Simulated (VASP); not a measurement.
**MoS2: single point with PBEsol+D3(BJ)**

MoS2, a slab with vacuum:

```
Mo S
1.0
     3.18454    0.00000    0.00000
    -1.59227    2.75789    0.00000
     0.00000    0.00000   21.67053
Mo S
2 4
Cartesian
  1.5923 0.9193 3.2254
  0.0000 1.8386 18.4451
  0.0000 1.8386 4.7755
  1.5923 0.9193 19.9965
  0.0000 1.8386 1.6740
  1.5923 0.9193 16.8950
```

- Program: VASP 6.6.1
- Task: single point
- Functional: PBEsol
- Dispersion: D3(BJ)
- Potentials or basis: VASP PAW PBE potentials, release 64 (Mo_sv, S)
- Cutoff: 500 eV
- k mesh: 8 × 8 × 1
- Occupations: fermi-dirac, width 0.05 eV
- Spin: no spin polarisation
- Dipole correction: no
- Further INCAR settings: ALGO = Normal; EDIFF = 1e-06; NBANDS = 35

```yaml
Largest_force: 0.193 eV/Å
Band_gap_on_the_k_mesh: 1.44 eV (least direct gap 1.95 eV)
Dispersion_energy_per_atom: -0.291 eV
```

Forces in eV/Å, atoms in the order of the input:
```
Mo   0.000  0.000 -0.081
Mo   0.000  0.000  0.081
S    0.000  0.000 -0.193
S    0.000  0.000 -0.087
S    0.000  0.000  0.087
S    0.000  0.000  0.193
```

Levels at points of the mesh, in eV from the valence-band top:
```
           k point  band 22  band 23  band 24  band 25  band 26  band 27  band 28  band 29  band 30  band 31
(0.00, 0.00, 0.00)    -1.92    -1.92    -1.71    -0.50     0.00     2.39     2.39     2.40     2.40     2.66
(0.50, 0.00, 0.00)    -2.19    -1.40    -1.35    -1.04    -1.01     1.85     1.87     2.34     2.43     3.34
```

It took 100 s on 1 thread of Intel Xeon 8481C, on a shared host, peak memory 0.31 GiB.

Caveat: there is no dipole correction, which matters where the two faces differ; the PAW data sets were made with another functional, which shifts forces and pressure a little.
